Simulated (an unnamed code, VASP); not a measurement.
## Cs3LaF2: VASP beside the unnamed code

```
Cs La F
1.0
     8.33085    0.00000    0.00000
    -4.16543    7.21473    0.00000
     0.00000    0.00000    3.72171
Cs La F
3 1 2
Direct
  0.50000 0.00000 0.00000
  0.00000 0.50000 0.00000
  0.50000 0.50000 0.00000
  0.00000 0.00000 0.50000
  0.33333 0.66667 0.50000
  0.66667 0.33333 0.50000
```

Alike in both runs: task relaxation of cell and atoms; functional PBE; k mesh 3 × 3 × 6; occupations gaussian, width 0.1 eV; no spin polarisation.

|  | VASP | unnamed code |
| --- | --- | --- |
| version | VASP 6.6.1 | unnamed code |
| potentials or method | VASP PAW PBE potentials, release 64 (Cs_sv, La, F) | scalar-relativistic, plane waves, PAW |
| plane-wave cutoff (eV) | 600 | 420 |
| valence electrons in the cell | 52 | 52 |

```csv
,VASP,unnamed code,unnamed code less VASP
"gap on the k mesh at the Fermi level, each at its own relaxed structure (eV)",none,none,-
relaxed volume (Å³/atom),38.74,38.11,-0.627
relaxed length of the cell vector where the two differ most in proportion (Å),8.473,8.417,-0.0565
```

A gap of «none» marks a metal or a gap that the smearing closes.

Neither program's run includes spin-orbit coupling.

Cost of the runs:

- unnamed code: 21 s of wall time on 1 thread of an Intel Xeon Platinum 8223CL (Skylake/Cascade Lake), started by `dft run input.yaml --threads 1 --pin off --max-ram 2560MiB --backend cpu --events-out ev --progress --plain --runs-dir out`.

Each time is that of a single run on a host shared with other jobs, which can slow it. The unnamed code's time covers its whole relaxation, of 3 steps. The unnamed code was a development build. These times show the scale of the cost.
